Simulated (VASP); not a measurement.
Zn, 4 atoms in the cell. Symmetry: P6_3/mmc, No. 194, hexagonal system. Conventional cell: a = 2.622 Å, b = 2.622 Å, c = 9.806 Å, α = 90.00°, β = 90.00°, γ = 120.00°. Within 3.5 Å of Zn (site symmetry -3m) lie 12 Zn at 2.62 to 2.88 Å. Zn (site symmetry -6m2) has 12 Zn at 2.62 to 2.88 Å within 3.5 Å. 

| Item | Value |
| --- | --- |
| Program | VASP 6.6.1 |
| Task | single point |
| Functional | PBE |
| Potentials or basis | VASP PAW PBE potentials, release 64 (Zn) |
| Cutoff | 520 eV |
| k mesh | 18 × 18 × 5 |
| Occupations | fermi-dirac, width 0.1 eV |
| Spin | no spin polarisation |
| Dipole correction | no |
| Further INCAR settings | ALGO = Normal; EDIFF = 1e-07; NBANDS = 32 |

Potentials or basis: VASP PAW PBE potentials, release 64 (Zn).

Run with:

```console
$ cat potpaw_PBE.64/Zn/POTCAR > POTCAR
$ mpirun -np 1 vasp_std > vasp.out
```

Hardware: 1 thread of AMD EPYC 9755 128-Core Processor, on a shared host.

Question: Estimate the wall time of this run.

Answer: Wall time 5.6 min on 1 thread of AMD EPYC 9755 128-Core Processor, on a shared host, peak memory 0.23 GiB. Counts: scf iterations 15, k points 111.
